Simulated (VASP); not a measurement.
# Al27GeN26 (a cell with a defect) in VASP: single point with PBE

Aim: the single point of Al27GeN26 (a cell with a defect) with PBE.

Program: VASP 6.6.1. These are calculated values, not measurements. Logs are shortened: lines on timing, memory, paths and dates and some standing lists are left out, and cuts for length are marked.

### 1 The cell of the first run

The cell holds a defect, 54 atoms: a = 8.354 Å, b = 8.354 Å, c = 8.354 Å, α = 60.00°, β = 60.00°, γ = 60.00°.

### 2 Single point, PBE

INCAR

```
SYSTEM = Al27GeN26
ALGO = Normal
EDIFF = 1E-6
ENCUT = 520
GGA = PE
GGA_COMPAT = .FALSE.
ISIF = 2
ISMEAR = -1
LASPH = .TRUE.
LCHARG = .FALSE.
LREAL = Auto
LWAVE = .FALSE.
NBANDS = 146
NELECT = 226.0
NELM = 120
PREC = Accurate
SIGMA = 0.01
```

KPOINTS

```
k-points
0
G
  3 3 3
  0 0 0
```

POSCAR

```
Al27GeN26
1.0
    0.0000000000      5.9070000000      5.9070000000
    5.9070000000      0.0000000000      5.9070000000
    5.9070000000      5.9070000000      0.0000000000
Al Ge N
27 1 26
Direct
    0.0006342173      0.0006342173      0.0006342173
   -0.0119957919     -0.0119957919      0.3453291253
    0.0006342173      0.0006342173      0.6647640147
   -0.0119957919      0.3453291253     -0.0119957919
   -0.0119957919      0.3453291253      0.3453291253
    0.0024167152      0.3309166182      0.6666666667
    0.0006342173      0.6647640147      0.0006342173
    0.0024167152      0.6666666667      0.3309166182
    0.0024167152      0.6666666667      0.6666666667
    0.3453291253     -0.0119957919     -0.0119957919
    0.3453291253     -0.0119957919      0.3453291253
    0.3309166182      0.0024167152      0.6666666667
    0.3453291253      0.3453291253     -0.0119957919
    0.3326991160      0.3326991160      0.3326991160
    0.3326991160      0.3326991160      0.6685693186
    0.3309166182      0.6666666667      0.0024167152
    0.3326991160      0.6685693186      0.3326991160
    0.3309166182      0.6666666667      0.6666666667
    0.6647640147      0.0006342173      0.0006342173
    0.6666666667      0.0024167152      0.3309166182
    0.6666666667      0.0024167152      0.6666666667
    0.6666666667      0.3309166182      0.0024167152
    0.6685693186      0.3326991160      0.3326991160
    0.6666666667      0.3309166182      0.6666666667
    0.6666666667      0.6666666667      0.0024167152
    0.6666666667      0.6666666667      0.3309166182
    0.6666666667      0.6666666667      0.6666666667
    0.1666666667      0.1666666667      0.1666666667
    0.1666666667      0.1666666667      0.5071043616
    0.1666666667      0.1666666667      0.8262289717
    0.1666666667      0.5071043616      0.1666666667
    0.1662518700      0.5001382656      0.5001382656
    0.1666666667      0.5071043616      0.8262289717
    0.1666666667      0.8262289717      0.1666666667
    0.1666666667      0.8262289717      0.5071043616
    0.1670814633      0.8331950678      0.8331950678
    0.5071043616      0.1666666667      0.1666666667
    0.5001382656      0.1662518700      0.5001382656
    0.5071043616      0.1666666667      0.8262289717
    0.5001382656      0.5001382656      0.1662518700
    0.5001382656      0.5001382656      0.5001382656
    0.5026670785      0.5026670785      0.8306662548
    0.5071043616      0.8262289717      0.1666666667
    0.5026670785      0.8306662548      0.5026670785
    0.5026670785      0.8306662548      0.8306662548
    0.8262289717      0.1666666667      0.1666666667
    0.8262289717      0.1666666667      0.5071043616
    0.8331950678      0.1670814633      0.8331950678
    0.8262289717      0.5071043616      0.1666666667
    0.8306662548      0.5026670785      0.5026670785
    0.8306662548      0.5026670785      0.8306662548
    0.8331950678      0.8331950678      0.1670814633
    0.8306662548      0.8306662548      0.5026670785
    0.8331950678      0.8331950678      0.8331950678
```

Potentials or basis: VASP PAW PBE potentials, release 64 (Al, Ge_d, N).

Started as:

```bash
$ cat potpaw_PBE.64/Al/POTCAR potpaw_PBE.64/Ge_d/POTCAR potpaw_PBE.64/N/POTCAR > POTCAR
$ mpirun -np 1 vasp_std > vasp.out
```

OUTCAR:

```text
SYSTEM = Al27GeN26
   EDIFF = 1E-6
   ENCUT = 520
   GGA = PE
   ISIF = 2
   ISMEAR = -1
   LASPH = .TRUE.
   LREAL = Auto
   NELECT = 226.0
   NELM = 120
   PREC = Accurate

 ion  position               nearest neighbor table
   1  0.001  0.001  0.001-  30 1.96  34 1.96  46 1.96  36 1.98  48 1.98  52 1.98  16 2.77  22 2.77
                            20 2.77   8 2.77  12 2.77   6 2.77   4 2.78  10 2.78   2 2.78  19 2.81
   2  0.988  0.988  0.345-  53 1.86  47 2.01  35 2.01  34 2.01  46 2.01  28 2.11   8 2.69  20 2.69
                             9 2.69  21 2.69   3 2.78  17 2.78  23 2.78   1 2.78  10 2.99  11 2.99
   3  0.001  0.001  0.665-  35 1.96  47 1.96  29 1.96  54 1.98  48 1.98  36 1.98   9 2.77  21 2.77
                            18 2.77  24 2.77  12 2.77   6 2.77   2 2.78   5 2.78  11 2.78  19 2.81
   4  0.988  0.345  0.988-  51 1.86  49 2.01  33 2.01  30 2.01  46 2.01  28 2.11   6 2.69  22 2.69
                             9 2.69  25 2.69   7 2.78  23 2.78  15 2.78   1 2.78  10 2.99  13 2.99
   5  0.988  0.345  0.345-  50 1.86  31 2.01  29 2.01  49 2.01  47 2.01  28 2.11  24 2.69  26 2.69
                             6 2.69   8 2.69  14 2.78   3 2.78   7 2.78  23 2.78  11 2.99  13 2.99
   6  0.002  0.331  0.667-  30 1.91  29 1.91  32 1.97  48 1.97  51 1.98  50 1.98   4 2.69   5 2.69
                            12 2.74  15 2.77   1 2.77  14 2.77   3 2.77  22 2.80  24 2.80  27 2.80
   7  0.001  0.665  0.001-  33 1.96  49 1.96  31 1.96  54 1.98  52 1.98  36 1.98   9 2.77  25 2.77
                            18 2.77  26 2.77  16 2.77   8 2.77   4 2.78   5 2.78  13 2.78  19 2.81
   8  0.002  0.667  0.331-  34 1.91  31 1.91  32 1.97  52 1.97  53 1.98  50 1.98   2 2.69   5 2.69
                            16 2.74  17 2.77   1 2.77  14 2.77   7 2.77  20 2.80  26 2.80  27 2.80
   9  0.002  0.667  0.667-  33 1.91  35 1.91  54 1.97  32 1.97  53 1.98  51 1.98   2 2.69   4 2.69
[... 62 lines left out ...]
  53  0.831  0.831  0.503-   2 1.86  27 1.94  20 1.98   8 1.98  21 1.98   9 1.98
  54  0.833  0.833  0.833-  25 1.97  21 1.97   9 1.97  19 1.98   7 1.98   3 1.98

  LATTYP: Found a face centered cubic cell.
 ALAT       =    11.8140000000

  Lattice vectors:

 A1 = (   0.0000000000,   5.9070000000,   5.9070000000)
 A2 = (   5.9070000000,   0.0000000000,   5.9070000000)
 A3 = (   5.9070000000,   5.9070000000,   0.0000000000)

Analysis of symmetry for initial positions (statically):
=====================================================================
 Subroutine PRICEL returns:
 Original cell was already a primitive cell.

 Routine SETGRP: Setting up the symmetry group for a
 face centered cubic supercell.

 Subroutine GETGRP returns: Found 48 space group operations
 (whereof  6 operations were pure point group operations)
 out of a pool of 48 trial point group operations.

The static configuration has the point symmetry C_3v.
 The point group associated with its full space group is O_h .

Analysis of symmetry for dynamics (positions and initial velocities):
=====================================================================
 Subroutine PRICEL returns:
 Original cell was already a primitive cell.

 Routine SETGRP: Setting up the symmetry group for a
 face centered cubic supercell.

 Subroutine GETGRP returns: Found 48 space group operations
 (whereof  6 operations were pure point group operations)
 out of a pool of 48 trial point group operations.

The dynamic configuration has the point symmetry C_3v.
 The point group associated with its full space group is O_h .

 Subroutine INISYM returns: Found 48 space group operations
 (whereof  6 operations are pure point group operations),
 and found     1 'primitive' translations

----------------------------------------------------------------------------------------

                                     Primitive cell

  volume of cell :     412.2218

  direct lattice vectors                    reciprocal lattice vectors
     0.000000000  5.907000000  5.907000000    -0.084645336  0.084645336  0.084645336
     5.907000000  0.000000000  5.907000000     0.084645336 -0.084645336  0.084645336
     5.907000000  5.907000000  0.000000000     0.084645336  0.084645336 -0.084645336

  length of vectors
     8.353759513  8.353759513  8.353759513     0.146610023  0.146610023  0.146610023

  position of ions in fractional coordinates (direct lattice)
     0.000634217  0.000634217  0.000634217
     0.988004208  0.988004208  0.345329125
     0.000634217  0.000634217  0.664764015
     0.988004208  0.345329125  0.988004208
     0.988004208  0.345329125  0.345329125
     0.002416715  0.330916618  0.666666667
[... 46 lines left out ...]
     0.830666255  0.830666255  0.502667078
     0.833195068  0.833195068  0.833195068

  ion indices of the primitive-cell ions
   primitive index   ion index
                 1           1
                 2           2
                 3           3
                 4           4
                 5           5
                 6           6
[... 46 lines left out ...]
                53          53
                54          54

----------------------------------------------------------------------------------------

 KPOINTS: k-points

Automatic generation of k-mesh.
 Grid dimensions read from file:
 generate k-points for:    3    3    3

 Generating k-lattice:

  Cartesian coordinates                     Fractional coordinates (reciprocal lattice)
    -0.028215112  0.028215112  0.028215112     0.333333333  0.000000000  0.000000000
     0.028215112 -0.028215112  0.028215112     0.000000000  0.333333333  0.000000000
     0.028215112  0.028215112 -0.028215112     0.000000000  0.000000000  0.333333333

  Length of vectors
     0.048870008  0.048870008  0.048870008

  Shift w.r.t. Gamma in fractional coordinates (k-lattice)
     0.000000000  0.000000000  0.000000000

 Subroutine IBZKPT returns following result:
 ===========================================

 Found      4 irreducible k-points:

 Following reciprocal coordinates:
            Coordinates               Weight
  0.000000  0.000000  0.000000      1.000000
  0.333333  0.000000  0.000000      8.000000
  0.333333  0.333333  0.000000      6.000000
 -0.333333  0.333333  0.000000     12.000000
   k-points           NKPTS =      4   k-points in BZ     NKDIM =      4   number of bands    NBANDS=    146
   number of dos      NEDOS =    301   number of ions     NIONS =     54
   total plane-waves  NPLWV = 262144
   dimension x,y,z NGX =    64 NGY =   64 NGZ =   64
   dimension x,y,z NGXF=   128 NGYF=  128 NGZF=  128
   ions per type =              27   1  26
   NGX,Y,Z   is equivalent  to a cutoff of  12.74, 12.74, 12.74 a.u.
   NGXF,Y,Z  is equivalent  to a cutoff of  25.47, 25.47, 25.47 a.u.
 SYSTEM =  Al27GeN26
   PREC   = accura    normal or accurate (medium, high low for compatibility)
   ISTART =      0    job   : 0-new  1-cont  2-samecut
   ICHARG =      2    charge: 1-file 2-atom 10-const
   ISPIN  =      1    spin polarized calculation?
   LNONCOLLINEAR =      F non collinear calculations
   LSORBIT =      F    spin-orbit coupling
   LASPH  =      T    aspherical Exc in radial PAW
   ENCUT  =  520.0 eV  38.22 Ry    6.18 a.u.  15.53 15.53 15.53*2*pi/ulx,y,z
   NELM   =    120;   NELMIN=  2; NELMDL= -5     # of ELM steps
   EDIFF  = 0.1E-05   stopping-criterion for ELM
   LREAL  =      T    real-space projection
   EDIFFG = 0.1E-04   stopping-criterion for IOM
   NSW    =      0    number of steps for IOM
   IBRION =     -1    ionic relax: 0-MD 1-quasi-New 2-CG
   NFREE  =      0    steps in history (QN), initial steepest desc. (CG)
   ISIF   =      2    stress and relaxation
   ISYM   =      2    0-nonsym 1-usesym 2-fastsym
   POTIM  = 0.5000    time-step for ionic-motion
   TEBEG  =    0.0;   TEEND  =   0.0 temperature during run
   PSTRESS=    0.0 pullay stress
   NELECT =     226.0000    total number of electrons
   NUPDOWN=      -1.0000    fix difference up-down
   EMIN   =  10.00;   EMAX   =-10.00  energy-range for DOS
   EFERMI =   0.00;   METHOD = LEGACY
   ISMEAR =    -1;   SIGMA  =   0.01  broadening in eV -4-tet -1-fermi 0-gaus
   EFERMI_NEDOS =   21; number of points for ismear=-14 and -15
   IALGO  =     38    algorithm
   IMIX   =      4    mixing-type and parameters
     AMIX     =   0.40;   BMIX     =  1.00
     AMIX_MAG =   1.60;   BMIX_MAG =  1.00
  volume/ion in A,a.u.               =       7.63        51.51
  Fermi-wavevector in a.u.,A,eV,Ry     =   1.339884  2.532014 24.426407  1.795290
  Thomas-Fermi vector in A             =   2.468241
   LORBIT       =      0    0 simple, 1 ext, 2 COOP (PROOUT), +10 PAW based schemes
   GGA     = PE    functional components
   LHFCALC =     F    Hartree Fock is set to
   AEXX    =    0.0000 exact exchange contribution
   IVDW    =     0    specifies the selected vdW correction
   LEPSILON=     F    determine dielectric tensor
   LRPA    =     F    only Hartree local field effects (RPA)
 non-spin polarized calculation
  energy-cutoff  :      520.00
  volume of cell :      412.22
 maximum number of plane-waves:     11146
 NGX is ok and might be reduce to    64

 number of electron     226.0000001 magnetization

 Free energy of the ion-electron system (eV)
  ---------------------------------------------------
  ext. energy  EPLUGINS =         0.00000000
  ---------------------------------------------------
  free energy    TOTEN  =      -357.12181912 eV

  energy without entropy =     -357.12181912  energy(sigma->0) =     -357.12181912

 E-fermi :  13.7786     XC(G=0): -12.7769

 val. band max:       13.5125935208   @ k =   0.0000   0.0000   0.0000
 cond. band min:      16.3286928879   @ k =   0.3333   0.3333   0.0000
 fundamental gap:      2.8160993671
 Fermi energy:        13.7786277684

 k-point     1 :       0.0000    0.0000    0.0000
  band No.  band energies     occupation
      1      -9.3552      2.00000
      2      -9.3552      2.00000
      3      -9.2179      2.00000
      4      -9.2179      2.00000
      5      -9.2179      2.00000
      6      -7.1982      2.00000
[... 501 lines left out ...]
    124      18.6821      0.00000
    125      18.8665      0.00000
 [bands above 125 left out]

------------------------ aborting loop because EDIFF is reached ----------------------------------------

  FORCE on cell =-STRESS in cart. coord.  units (eV):
  Direction    XX          YY          ZZ          XY          YZ          ZX
  --------------------------------------------------------------------------------------
  -------------------------------------------------------------------------------------
  Total      130.1241999    130.1241999    130.1241999      0.0000000      0.0000000     -0.0000000
  in kB      505.7521599    505.7521599    505.7521599      0.0000000      0.0000000     -0.0000000
  external PRESSURE =     505.7521599 kB  Pullay stress =       0.0000000 kB

 VOLUME and BASIS-vectors are now :
 -----------------------------------------------------------------------------
  energy-cutoff  :      520.00
  volume of cell :      412.22
      direct lattice vectors                 reciprocal lattice vectors
     0.000000000  5.907000000  5.907000000    -0.084645336  0.084645336  0.084645336
     5.907000000  0.000000000  5.907000000     0.084645336 -0.084645336  0.084645336
     5.907000000  5.907000000  0.000000000     0.084645336  0.084645336 -0.084645336

 POSITION                                       TOTAL-FORCE (eV/Angst)
 -----------------------------------------------------------------------------------
      0.00749      0.00749      0.00749        -0.003652     -0.003652     -0.003652
      7.87600      7.87600     11.67228        -0.000000      0.000000      0.011696
      3.93051      3.93051      0.00749         0.003652      0.003652     -0.003652
      7.87600     11.67228      7.87600        -0.000000      0.011696     -0.000000
      4.07972      7.87600      7.87600        -0.011696      0.000000     -0.000000
      5.89272      3.95228      1.96900        -0.013429      0.013429     -0.000000
[... 46 lines left out ...]
      7.87600      7.87600      9.81349        -0.000000      0.000000     -0.013485
      9.84337      9.84337      9.84337        -0.011436     -0.011436     -0.011436
 -----------------------------------------------------------------------------------
    total drift:                               -0.000018     -0.000018     -0.000018

  FREE ENERGIE OF THE ION-ELECTRON SYSTEM (eV)
  ---------------------------------------------------
  free  energy   TOTEN  =      -357.1218191219 eV

  energy  without entropy=     -357.1218191219  energy(sigma->0) =     -357.12181912
```

It took 20 min on 1 thread of Oxide Virtual Turin-like, shared host; peak memory 0.61 GiB.

What came out:

```
Free energy   : -357.1218 eV
Largest force : 0.020 eV/Å
```

Forces in eV/Å, atoms in the order of the input:
```
Al  -0.004 -0.004 -0.004
Al   0.000  0.000  0.012
Al   0.004  0.004 -0.004
Al   0.000  0.012  0.000
Al  -0.012  0.000  0.000
Al  -0.013  0.013  0.000
Al   0.004 -0.004  0.004
Al  -0.013  0.000  0.013
Al   0.000  0.013  0.013
Al   0.012  0.000  0.000
Al   0.000 -0.012  0.000
Al   0.013 -0.013  0.000
Al   0.000  0.000 -0.012
Al   0.004  0.004  0.004
Al  -0.004 -0.004  0.004
Al   0.013  0.000 -0.013
Al  -0.004  0.004 -0.004
Al   0.000 -0.013 -0.013
Al  -0.004  0.004  0.004
Al   0.000 -0.013  0.013
Al   0.013  0.000  0.013
Al   0.000  0.013 -0.013
Al   0.004 -0.004 -0.004
Al  -0.013  0.000 -0.013
Al   0.013  0.013  0.000
Al  -0.013 -0.013  0.000
Al   0.000  0.000  0.000
Ge   0.000  0.000  0.000
N   -0.007 -0.007  0.000
N    0.007  0.007  0.000
N   -0.007  0.000 -0.007
N    0.011 -0.011 -0.011
N    0.000  0.007 -0.007
N    0.007  0.000  0.007
N    0.000 -0.007  0.007
N   -0.011  0.011  0.011
N    0.000 -0.007 -0.007
N   -0.011  0.011 -0.011
N    0.007  0.000 -0.007
N   -0.011 -0.011  0.011
N    0.011  0.011  0.011
N    0.000  0.000  0.013
N    0.007 -0.007  0.000
N    0.000  0.013  0.000
N   -0.013  0.000  0.000
N    0.000  0.007  0.007
N   -0.007  0.000  0.007
N    0.011 -0.011  0.011
N   -0.007  0.007  0.000
N    0.013  0.000  0.000
N    0.000 -0.013  0.000
N    0.011  0.011 -0.011
N    0.000  0.000 -0.013
N   -0.011 -0.011 -0.011
```

Levels at points of the mesh, in eV from the Fermi level:
| k point | band 111 | band 112 | band 113 | band 114 | band 115 | band 116 |
| --- | --- | --- | --- | --- | --- | --- |
| (0.00, 0.00, 0.00) | -0.27 | -0.27 | -0.27 | 3.34 | 3.34 | 3.38 |

Caveat: the cell carries a net charge on a neutralising background, which shifts energy and pressure; the cell is charged against a uniform background, so pressure and absolute levels hang on convention.
